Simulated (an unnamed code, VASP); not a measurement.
**Al3B2N in VASP and in the unnamed code**

```
CELL_PARAMETERS angstrom
3.45027 -3.56911 0.00000
3.45027 3.56911 0.00000
0.00000 0.00000 3.08406
ATOMIC_POSITIONS crystal
Al 0.00000 0.00000 0.00000
Al 0.50000 0.00000 0.50000
Al 0.00000 0.50000 0.50000
B 0.31004 0.68996 0.00000
B 0.68996 0.31004 0.00000
N 0.50000 0.50000 0.00000
```

Change from the starting cell: species swapped into the NaH2Pd3 type (Cmmm, No. 65).

Alike in both runs: functional PBE; k mesh 4 × 4 × 6; occupations gaussian, width 0.1 eV; no spin polarisation.

The unnamed code relaxed the structure, and its values are those at the end. VASP's run is a single point on that final structure, the one shown.

|  | VASP | unnamed code |
| --- | --- | --- |
| version | VASP 6.6.1 | unnamed code |
| potentials or method | VASP PAW PBE potentials, release 64 (Al, B, N) | scalar-relativistic, plane waves, PAW |
| plane-wave cutoff (eV) | 520 | 420 |
| valence electrons in the cell | 20 | 20 |

VASP gave:

| Quantity | Value |
| --- | --- |
| gap on the k mesh at the Fermi level (eV) | none |
| pressure (GPa) | -0.1 |
| rms of the force components (eV/Å) | 0.004 |

Question: Which values does the unnamed code return?

Answer: gap on the k mesh at the Fermi level (eV): none; pressure (GPa): 0.0; rms of the force components (eV/Å): 0.002.

A gap of «none» marks a metal or a gap that the smearing closes. The functional is the same, so the differences come from potentials, cutoffs and numerics.

Run times:

- unnamed code: 29 s of wall time on 1 thread of an Arm Neoverse V2, started by `dft run input.yaml --threads 1 --pin off --max-ram 2560MiB --backend cpu --events-out ev --progress --plain --runs-dir out`.

Each run was timed once on a host shared with other jobs, which can slow it. The unnamed code's time covers its whole relaxation, of 15 steps. The unnamed code was a development build. These times show the scale of the cost.
